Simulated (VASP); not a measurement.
Input of a VASP 6.6.1 run:

The input INCAR:

```
PREC = Accurate
ENCUT = 520
EDIFF = 1E-8
ISMEAR = -1
SIGMA = 0.02
LREAL = F
LASPH = T
NELM = 120
ALGO = Normal
ISIF = 2
LWAVE = F
LCHARG = F
GGA = PS
LEFG = T
NBANDS = 11
GGA_COMPAT = F
```

KPOINTS

```
Automatic mesh
0
Gamma
  11 11 11
```

Contents of POSCAR:

```
BN
1.0
    0.0000000000      1.8075000000      1.8075000000
    1.8075000000      0.0000000000      1.8075000000
    1.8075000000      1.8075000000      0.0000000000
B N
1 1
Direct
    0.0000000000      0.0000000000      0.0000000000
    0.7500000000      0.7500000000      0.7500000000
```

Potentials or basis: VASP PAW PBE potentials, release 64 (B, N).

Run with:

```console
$ cat potpaw_PBE.64/B/POTCAR potpaw_PBE.64/N/POTCAR > POTCAR
$ mpirun -np 1 vasp_std > vasp.out
```

Task: Estimate the band gap on the k mesh.

Result: 4.38 eV (least direct gap 8.76 eV).

Task: Predict the pressure.

Result: -2.4 GPa.

Caveat: the PAW data sets were made with another functional, which shifts forces and pressure a little; an odd mesh through Γ misses points on the zone boundary, where band edges can lie. A hybrid or GW would open this gap; PBEsol tends to underestimate it.

Time and hardware: the VASP run behind this (2 atoms in its input) took 13 s of wall time on one MPI rank of Intel Xeon 8259CL. The host was shared with other jobs, which can slow a run.
